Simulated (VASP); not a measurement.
## CO2: single point with r2SCAN

Crystal: CO2.

```xyz
6
Lattice="-1.9932 1.9932 3.0255 1.9932 -1.9932 3.0255 1.9932 1.9932 -3.0255" Properties=species:S:1:pos:R:3 pbc="T T T"
C     0.0000    0.0000    0.0000
C     0.0000    1.9932    1.5128
O     0.6671    0.9966    0.7564
O    -0.9966    1.3260    2.2691
O     1.3260    0.9966    3.7819
O     2.9897    0.6671   -0.7564
```

* Program: VASP 6.6.1
* Task: single point
* Functional: r2SCAN
* Potentials or basis: VASP PAW PBE potentials, release 64 (C, O)
* Cutoff: 520 eV
* k mesh: 8 × 8 × 8
* Occupations: gaussian, width 0.01 eV
* Spin: no spin polarisation

- Pressure: -12.8 GPa
- Largest force: 0.667 eV/Å
- Band gap on the k mesh: 8.25 eV (least direct gap 8.61 eV)

Forces on the atoms (eV/Å):
```
C    0.000  0.000  0.000
C    0.000  0.000  0.000
O   -0.667  0.000  0.000
O    0.000  0.667  0.000
O    0.667  0.000  0.000
O    0.000 -0.667  0.000
```

Stress tensor (GPa, compression positive):
```
-13.08   0.00   0.00
  0.00 -13.08   0.00
  0.00   0.00 -12.31
```

Levels at points of the mesh, in eV from the valence-band top:
| k point | band 14 | band 15 | band 16 | band 17 | band 18 | band 19 |
| --- | --- | --- | --- | --- | --- | --- |
| (0.00, 0.00, 0.00) | -0.77 | -0.77 | -0.36 | 8.25 | 9.23 | 9.81 |
| (0.50, 0.00, 0.00) | -1.30 | -0.38 | 0.00 | 8.75 | 9.71 | 10.12 |
| (0.50, 0.50, 0.00) | -0.61 | -0.52 | -0.52 | 9.23 | 9.23 | 10.39 |
| (0.50, 0.50, 0.50) | -2.79 | -0.01 | -0.01 | 9.40 | 9.40 | 10.97 |

It took 94 s on 1 thread of Intel(R) Xeon(R) 6975P-C (Granite Rapids), with other jobs on the host, peak memory 0.21 GiB.

Caveat: the cell stands under tension; the PAW data sets were made with another functional, which shifts forces and pressure a little. r2SCAN opens gaps a little over a GGA but as a rule still falls short of measured ones.
